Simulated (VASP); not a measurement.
# InGeCl5 (P1) in VASP: single point with PBEsol

Aim: the single point of InGeCl5 with PBEsol.

All numbers are computed with VASP 6.6.1; they aren't measurements. Logs are shortened: lines on timing, memory, paths and dates and some standing lists are left out, and cuts for length are marked.

## 1. The cell of the first run

The typed cell holds 7 atoms: a = 5.186 Å, b = 6.566 Å, c = 6.774 Å, α = 110.18°, β = 89.95°, γ = 111.20°.

## 2. Single point, PBEsol

Contents of INCAR:

```
PREC = Accurate
ENCUT = 520
EDIFF = 1E-7
ISMEAR = -1
SIGMA = 0.05
LREAL = False
LASPH = True
NELM = 60
ALGO = Normal
ISIF = 2
LWAVE = False
LCHARG = True
GGA = PS
LELF = True
LVHAR = True
NBANDS = 40
```

Contents of KPOINTS:

```
Automatic mesh
0
Gamma
  4 4 4
```

Contents of POSCAR:

```
InGeCl5
1.0
    5.0715306085     -1.0764576596     -0.1115174220
   -1.0880291113      6.4088332269     -0.9240871027
   -0.1601053501     -1.4680176691      6.6107601573
In Ge Cl
1 1 5
Direct
    0.6678150440      0.2430998147      0.0196761490
   -0.1137997820      0.0623580513      0.5206137475
   -0.1155363470      0.6023624234      0.3188044484
   -0.1988693583      0.4175995323      0.7411530588
    0.5386433191     -0.0255331726      0.2289710844
    0.5322928662     -0.1377568907      0.6849381119
    0.1624050408      0.1864307424     -0.0231307866
```

Potentials or basis: VASP PAW PBE potentials, release 64 (In_d, Ge_d, Cl).

The run is started by

```sh
$ cat potpaw_PBE.64/In_d/POTCAR potpaw_PBE.64/Ge_d/POTCAR potpaw_PBE.64/Cl/POTCAR > POTCAR
$ mpirun -np 1 vasp_std > vasp.out
```

OUTCAR:

```text
PREC = Accurate
   ENCUT = 520
   EDIFF = 1E-7
   ISMEAR = -1
   LREAL = False
   LASPH = True
   NELM = 60
   ISIF = 2
   GGA = PS

 ion  position               nearest neighbor table
   1  0.668  0.243  0.020-   3 2.39   4 2.50   7 2.51   5 2.54   6 2.59   7 2.72
   2  0.886  0.062  0.521-   6 2.37   5 2.44   4 2.49
   3  0.884  0.602  0.319-   1 2.39
   4  0.801  0.418  0.741-   2 2.49   1 2.50
   5  0.539  0.974  0.229-   2 2.44   1 2.54
   6  0.532  0.862  0.685-   2 2.37   1 2.59
   7  0.162  0.186  0.977-   1 2.51   1 2.72

  LATTYP: Found a triclinic cell.
 ALAT       =     6.5658881844
 B/A-ratio  =     0.7897961273
 C/A-ratio  =     1.0316485101
 COS(alpha) =     0.0008843703
 COS(beta)  =     0.3449781158
 COS(gamma) =     0.3616501717

  Lattice vectors:

 A1 = (   1.0880291113,  -6.4088332269,   0.9240871027)
 A2 = (   5.0715306085,  -1.0764576596,  -0.1115174220)
 A3 = (  -0.1601053501,  -1.4680176691,   6.6107601573)

Analysis of symmetry for initial positions (statically):
=====================================================================
 Subroutine PRICEL returns:
 Original cell was already a primitive cell.

 Routine SETGRP: Setting up the symmetry group for a
 triclinic supercell.

 Subroutine GETGRP returns: Found  1 space group operations
 (whereof  1 operations were pure point group operations)
 out of a pool of  2 trial point group operations.

The static configuration has the point symmetry C_1 .

Analysis of symmetry for dynamics (positions and initial velocities):
=====================================================================
 Subroutine PRICEL returns:
 Original cell was already a primitive cell.

 Routine SETGRP: Setting up the symmetry group for a
 triclinic supercell.

 Subroutine GETGRP returns: Found  1 space group operations
 (whereof  1 operations were pure point group operations)
 out of a pool of  2 trial point group operations.

The dynamic configuration has the point symmetry C_1 .

 Subroutine INISYM returns: Found  1 space group operations
 (whereof  1 operations are pure point group operations),
 and found     1 'primitive' translations

----------------------------------------------------------------------------------------

                                     Primitive cell

  volume of cell :     199.7925

  direct lattice vectors                    reciprocal lattice vectors
     5.071530608 -1.076457660 -0.111517422     0.205266392  0.036741375  0.013130296
    -1.088029111  6.408833227 -0.924087103     0.036437371  0.167718108  0.038126775
    -0.160105350 -1.468017669  6.610760157     0.008556063  0.024064319  0.156819593

  length of vectors
     5.185713060  6.565888184  6.773688763     0.208941679  0.175814381  0.158885753

  position of ions in fractional coordinates (direct lattice)
     0.667815044  0.243099815  0.019676149
     0.886200218  0.062358051  0.520613748
     0.884463653  0.602362423  0.318804448
     0.801130642  0.417599532  0.741153059
     0.538643319  0.974466827  0.228971084
     0.532292866  0.862243109  0.684938112
     0.162405041  0.186430742  0.976869213

  ion indices of the primitive-cell ions
   primitive index   ion index
                 1           1
                 2           2
                 3           3
                 4           4
                 5           5
                 6           6
                 7           7

----------------------------------------------------------------------------------------

 KPOINTS: Automatic mesh

Automatic generation of k-mesh.
 Grid dimensions read from file:
 generate k-points for:    4    4    4

 Generating k-lattice:

  Cartesian coordinates                     Fractional coordinates (reciprocal lattice)
     0.051316598  0.009185344  0.003282574     0.250000000 -0.000000000  0.000000000
     0.009109343  0.041929527  0.009531694    -0.000000000  0.250000000  0.000000000
     0.002139016  0.006016080  0.039204898     0.000000000  0.000000000  0.250000000

  Length of vectors
     0.052235420  0.043953595  0.039721438

  Shift w.r.t. Gamma in fractional coordinates (k-lattice)
     0.000000000  0.000000000  0.000000000

 Subroutine IBZKPT returns following result:
 ===========================================

 Found     36 irreducible k-points:

 Following reciprocal coordinates:
            Coordinates               Weight
  0.000000  0.000000  0.000000      1.000000
  0.250000  0.000000  0.000000      2.000000
  0.500000  0.000000  0.000000      1.000000
 -0.000000  0.250000  0.000000      2.000000
  0.250000  0.250000  0.000000      2.000000
  0.500000  0.250000  0.000000      2.000000
[... 16 lines left out ...]
 -0.000000 -0.250000  0.250000      2.000000
  0.250000 -0.250000  0.250000      2.000000
 [... further k-points ...]
   k-points           NKPTS =     36   k-points in BZ     NKDIM =     36   number of bands    NBANDS=     40
   number of dos      NEDOS =    301   number of ions     NIONS =      7
   total plane-waves  NPLWV = 100000
   dimension x,y,z NGX =    40 NGY =   50 NGZ =   50
   dimension x,y,z NGXF=    80 NGYF=  100 NGZF=  100
   ions per type =               1   1   5
   NGX,Y,Z   is equivalent  to a cutoff of  12.82, 12.66, 12.27 a.u.
   NGXF,Y,Z  is equivalent  to a cutoff of  25.65, 25.32, 24.54 a.u.
 SYSTEM =  unknown system
   PREC   = accura    normal or accurate (medium, high low for compatibility)
   ISTART =      0    job   : 0-new  1-cont  2-samecut
   ICHARG =      2    charge: 1-file 2-atom 10-const
   ISPIN  =      1    spin polarized calculation?
   LNONCOLLINEAR =      F non collinear calculations
   LSORBIT =      F    spin-orbit coupling
   LASPH  =      T    aspherical Exc in radial PAW
   ENCUT  =  520.0 eV  38.22 Ry    6.18 a.u.   9.64 12.21 12.59*2*pi/ulx,y,z
   NELM   =     60;   NELMIN=  2; NELMDL= -5     # of ELM steps
   EDIFF  = 0.1E-06   stopping-criterion for ELM
   LREAL  =      F    real-space projection
   EDIFFG = 0.1E-05   stopping-criterion for IOM
   NSW    =      0    number of steps for IOM
   IBRION =     -1    ionic relax: 0-MD 1-quasi-New 2-CG
   NFREE  =      0    steps in history (QN), initial steepest desc. (CG)
   ISIF   =      2    stress and relaxation
   ISYM   =      2    0-nonsym 1-usesym 2-fastsym
   POTIM  = 0.5000    time-step for ionic-motion
   TEBEG  =    0.0;   TEEND  =   0.0 temperature during run
   PSTRESS=    0.0 pullay stress
   NELECT =      62.0000    total number of electrons
   NUPDOWN=      -1.0000    fix difference up-down
   EMIN   =  10.00;   EMAX   =-10.00  energy-range for DOS
   EFERMI =   0.00;   METHOD = LEGACY
   ISMEAR =    -1;   SIGMA  =   0.05  broadening in eV -4-tet -1-fermi 0-gaus
   EFERMI_NEDOS =   21; number of points for ismear=-14 and -15
   IALGO  =     38    algorithm
   IMIX   =      4    mixing-type and parameters
     AMIX     =   0.40;   BMIX     =  1.00
     AMIX_MAG =   1.60;   BMIX_MAG =  1.00
  volume/ion in A,a.u.               =      28.54       192.61
  Fermi-wavevector in a.u.,A,eV,Ry     =   1.108355  2.094488 16.714097  1.228452
  Thomas-Fermi vector in A             =   2.244881
   LORBIT       =      0    0 simple, 1 ext, 2 COOP (PROOUT), +10 PAW based schemes
   GGA     = PS    functional components
   LHFCALC =     F    Hartree Fock is set to
   AEXX    =    0.0000 exact exchange contribution
   IVDW    =     0    specifies the selected vdW correction
   LEPSILON=     F    determine dielectric tensor
   LRPA    =     F    only Hartree local field effects (RPA)
 non-spin polarized calculation
  energy-cutoff  :      520.00
  volume of cell :      199.79
 maximum number of plane-waves:      5399
 NGX is ok and might be reduce to    40

 number of electron      61.9999994 magnetization

 Free energy of the ion-electron system (eV)
  ---------------------------------------------------
  ext. energy  EPLUGINS =         0.00000000
  ---------------------------------------------------
  free energy    TOTEN  =       -24.21131136 eV

  energy without entropy =      -24.21131136  energy(sigma->0) =      -24.21131136

 E-fermi :   1.4012     XC(G=0):  -8.1954

 val. band max:        0.3277733604   @ k =   0.0000   0.0000   0.5000
 cond. band min:       2.6898244015   @ k =   0.0000   0.0000   0.0000
 fundamental gap:      2.3620510412
 Fermi energy:         1.4011500521

 k-point     1 :       0.0000    0.0000    0.0000
  band No.  band energies     occupation
      1     -23.1136      2.00000
      2     -23.1074      2.00000
      3     -23.0836      2.00000
      4     -23.0735      2.00000
      5     -23.0553      2.00000
      6     -14.3872      2.00000
[... 32 lines left out ...]
     39       8.7926      0.00000
     40       8.9358      0.00000

 k-point     2 :       0.2500    0.0000    0.0000
  band No.  band energies     occupation
      1     -23.1136      2.00000
      2     -23.1074      2.00000
      3     -23.0837      2.00000
      4     -23.0735      2.00000
      5     -23.0552      2.00000
      6     -14.3598      2.00000
[... 32 lines left out ...]
     39       8.4084      0.00000
     40       9.1252      0.00000

 k-point     3 :       0.5000    0.0000    0.0000
  band No.  band energies     occupation
      1     -23.1136      2.00000
      2     -23.1074      2.00000
      3     -23.0837      2.00000
      4     -23.0736      2.00000
      5     -23.0551      2.00000
      6     -14.3311      2.00000
[... 32 lines left out ...]
     39       8.7639      0.00000
     40       9.1181      0.00000

 k-point     4 :      -0.0000    0.2500    0.0000
  band No.  band energies     occupation
      1     -23.1136      2.00000
      2     -23.1074      2.00000
      3     -23.0836      2.00000
      4     -23.0735      2.00000
      5     -23.0553      2.00000
      6     -14.3376      2.00000
[... 32 lines left out ...]
     39       8.6318      0.00000
     40       8.9850      0.00000
[... 772 lines left out ...]
     39       8.6524      0.00000
     40       9.0229      0.00000

 k-point    23 :      -0.0000   -0.2500    0.2500
  band No.  band energies     occupation
      1     -23.1136      2.00000
      2     -23.1074      2.00000
      3     -23.0836      2.00000
      4     -23.0735      2.00000
      5     -23.0553      2.00000
      6     -14.3118      2.00000
[... 32 lines left out ...]
     39       8.7618      0.00000
     40       9.0181      0.00000

 k-point    24 :       0.2500   -0.2500    0.2500
  band No.  band energies     occupation
      1     -23.1136      2.00000
      2     -23.1074      2.00000
      3     -23.0837      2.00000
      4     -23.0735      2.00000
      5     -23.0552      2.00000
      6     -14.3022      2.00000
[... 32 lines left out ...]
     39       8.5426      0.00000
     40       9.2889      0.00000

 [... further k-points ...]
[... 5 lines left out ...]
  --------------------------------------------------------------------------------------
  -------------------------------------------------------------------------------------
  Total       -0.0816710     -0.0669866     -0.0754148     -0.0012842     -0.0072018     -0.0057588
  in kB       -0.6549369     -0.5371791     -0.6047667     -0.0102980     -0.0577527     -0.0461809
  external PRESSURE =      -0.5989609 kB  Pullay stress =       0.0000000 kB

 VOLUME and BASIS-vectors are now :
 -----------------------------------------------------------------------------
  energy-cutoff  :      520.00
  volume of cell :      199.79
      direct lattice vectors                 reciprocal lattice vectors
     5.071530608 -1.076457660 -0.111517422     0.205266392  0.036741375  0.013130296
    -1.088029111  6.408833227 -0.924087103     0.036437371  0.167718108  0.038126775
    -0.160105350 -1.468017669  6.610760157     0.008556063  0.024064319  0.156819593

 POSITION                                       TOTAL-FORCE (eV/Angst)
 -----------------------------------------------------------------------------------
      3.11919      0.81023     -0.16904        -0.000088      0.006836      0.013649
      4.34319     -1.31858      3.28520         0.003402      0.000184     -0.002113
      3.77915      2.44034      1.45227        -0.001706     -0.010174     -0.008868
      3.48994      0.72592      4.42435         0.000720      0.001771     -0.001999
      1.63484      5.32924      0.55311        -0.003549     -0.000877     -0.004364
      1.65173      3.94748      3.67181        -0.000960      0.003412      0.000921
      0.46440     -0.41408      6.26746         0.002181     -0.001153      0.002774
 -----------------------------------------------------------------------------------
    total drift:                               -0.000337      0.000693      0.000008

  FREE ENERGIE OF THE ION-ELECTRON SYSTEM (eV)
  ---------------------------------------------------
  free  energy   TOTEN  =       -24.2113113619 eV

  energy  without entropy=      -24.2113113619  energy(sigma->0) =      -24.21131136
```

Run time: 6.3 min. Hardware: 1 thread of AMD EPYC 7R13 (Zen 3), shared host; peak memory 0.43 GiB.

What came out:

```yaml
Free_energy: -24.2113 eV
Pressure: -0.1 GPa
Largest_force: 0.015 eV/Å
Band_gap_on_the_k_mesh: 2.36 eV (least direct gap 2.67 eV)
```

Forces in eV/Å, atoms in the order of the input:
```
In   0.000  0.007  0.014
Ge   0.003  0.000 -0.002
Cl  -0.002 -0.010 -0.009
Cl   0.001  0.002 -0.002
Cl  -0.004 -0.001 -0.004
Cl  -0.001  0.003  0.001
Cl   0.002 -0.001  0.003
```

Caveat: the PAW data sets were made with another functional, which shifts forces and pressure a little; spin-orbit coupling is left out, which moves the levels of the heavy elements. A k mesh can miss the band edges.
